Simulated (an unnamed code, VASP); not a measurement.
## One calculation of Lu3F2, two programs

```
CELL_PARAMETERS angstrom
6.10434 0.00000 0.00000
0.00000 6.10434 0.00000
0.00000 0.00000 6.10434
ATOMIC_POSITIONS crystal
Lu 0.00000 0.50000 0.50000
Lu 0.00000 0.50000 0.00000
Lu 0.50000 0.00000 0.50000
Lu 0.00000 0.00000 0.50000
Lu 0.50000 0.00000 0.00000
Lu 0.50000 0.50000 0.00000
F 0.25000 0.25000 0.25000
F 0.25000 0.75000 0.75000
F 0.75000 0.75000 0.25000
F 0.75000 0.25000 0.75000
```

Change from the starting cell: species swapped into the Zn3P2 type (Pn-3m, No. 224).

Alike in both runs: functional PBE; k mesh 6 × 6 × 6; occupations gaussian, width 0.1 eV; no spin polarisation.

The unnamed code relaxed the structure, and its values are those at the end. VASP's run is a single point on that final structure, the one shown.

|  | VASP | unnamed code |
| --- | --- | --- |
| version | VASP 6.6.1 | unnamed code |
| potentials or method | VASP PAW PBE potentials, release 64 (Lu, F) | scalar-relativistic, plane waves, PAW |
| plane-wave cutoff (eV) | 520 | 420 |
| valence electrons in the cell | 178 | 178 |

The unnamed code gave:

| Quantity | Value |
| --- | --- |
| gap on the k mesh at the Fermi level (eV) | none |
| pressure (GPa) | 0.0 |

Task: What did VASP give for the same quantities?

Result: gap on the k mesh at the Fermi level (eV): none; pressure (GPa): 0.1.

A gap of «none» marks a metal or a gap that the smearing closes.

Neither program's run includes spin-orbit coupling.

Time and hardware:

|  | unnamed code | VASP |
| --- | --- | --- |
| wall time | 6.8 min | not given |
| run on | 1 thread | 1 core |
| processor | Intel Xeon at 2.5 GHz (Skylake/Cascade Lake) | Intel Xeon 6975P-C (Granite Rapids) |
| launch command | `dft run input.yaml --threads 1 --pin off --max-ram 2560MiB --backend cpu --events-out ev --progress --plain --runs-dir out` | `mpirun -np 1 vasp_std > vasp.out` |

Each run was timed once on a host shared with other jobs, which can slow it. The unnamed code's time covers its whole relaxation, of 4 steps. The unnamed code was a development build.
